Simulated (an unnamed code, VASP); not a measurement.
Two plane-wave programs on Ca5O

```
Ca O
1.0
     6.79441    0.00000    0.00000
    -3.39720    5.88413    0.00000
     0.00000    0.00000    6.48390
Ca O
5 1
Direct
  0.50000 0.00000 0.50000
  0.50000 0.50000 0.50000
  0.00000 0.50000 0.50000
  0.33333 0.66667 0.00000
  0.66667 0.33333 0.00000
  0.00000 0.00000 0.00000
```

Change from the starting cell: species swapped into the DyZn5 type (P6/mmm, No. 191).

Alike in both runs: functional PBE; k mesh 3 × 3 × 4; occupations gaussian, width 0.1 eV; no spin polarisation.

The unnamed code relaxed the structure, and its values are those at the end. VASP's run is a single point on that final structure, the one shown.

```csv
,VASP,unnamed code
version,VASP 6.6.1,unnamed code
potentials or method,"VASP PAW PBE potentials, release 64 (Ca_sv, O)","scalar-relativistic, plane waves, PAW"
plane-wave cutoff (eV),520,420
valence electrons in the cell,56,56
```

|  | VASP | unnamed code | unnamed code less VASP |
| --- | --- | --- | --- |
| gap on the k mesh at the Fermi level (eV) | none | none | - |
| pressure (GPa) | 0.1 | 0.1 | 0.00 |

A gap of «none» marks a metal or a gap that the smearing closes. The functional is the same, so the differences come from potentials, cutoffs and numerics.

Cost of the runs:

- unnamed code: 43 s of wall time on 1 thread of an Arm Neoverse V1, started by `dft run input.yaml --threads 1 --pin off --max-ram 2048MiB --backend cpu --events-out ev --progress --plain --runs-dir out`.

Each run was timed once on a shared host, so it is rough. The unnamed code's time covers its whole relaxation, of 12 steps. The unnamed code was a development build. These times show the scale of the cost.
